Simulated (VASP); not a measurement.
Input of a VASP 6.6.1 run:

The input INCAR:

```
PREC = Accurate
ENCUT = 520
EDIFF = 1E-7
ISMEAR = 0
SIGMA = 0.01
LREAL = F
LASPH = T
NELM = 150
ALGO = Normal
ISIF = 2
LWAVE = F
LCHARG = F
ISPIN = 2
MAGMOM = 0.13 0.13 0.13 0.13 2.31 2.31 0 0 0 0 0 0 0 0
LORBIT = 11
LMAXMIX = 4
GGA = PS
IBRION = 2
NSW = 50
EDIFFG = -0.01
KPAR = 8
```

The input KPOINTS:

```
regular mesh
0
Gamma
  8 8 8
```

Contents of POSCAR:

```
Co3O4
1.0
    0.0000000000      3.9516906279      3.9516906279
    3.9516906279      0.0000000000      3.9516906279
    3.9516906279      3.9516906279      0.0000000000
Co O
6 8
Direct
    0.6250000000      0.6250000000      0.6250000000
    0.1250000000      0.6250000000      0.6250000000
    0.6250000000      0.6250000000      0.1250000000
    0.6250000000      0.1250000000      0.6250000000
    0.0000000000      0.0000000000      0.0000000000
    0.2500000000      0.2500000000      0.2500000000
    0.3874508323      0.3874508323      0.3874508323
    0.4123524968      0.8625491677      0.8625491677
    0.3874508323      0.3874508323      0.8376475032
    0.8625491677      0.4123524968      0.8625491677
    0.8376475032      0.3874508323      0.3874508323
    0.8625491677      0.8625491677      0.8625491677
    0.3874508323      0.8376475032      0.3874508323
    0.8625491677      0.8625491677      0.4123524968
```

Potentials or basis: VASP PAW PBE potentials, release 64 (Co, O).

Launch:

```bash
$ cat potpaw_PBE.64/Co/POTCAR potpaw_PBE.64/O/POTCAR > POTCAR
$ mpirun -np 8 vasp_std > vasp.out
```

(1) What does it give for the band gap on the k mesh?

(2) Estimate the energy gained by relaxing.

## Answers

(1) 0.09 eV (least direct gap 0.23 eV).

(2) 0.4 meV/atom.

Timing: the PBEsol relaxation behind this (14 atoms in its input) took 3.9 min of wall time on 8 MPI ranks of AMD EPYC 9R14 (Zen 4). The host was shared with other jobs, which can slow a run.
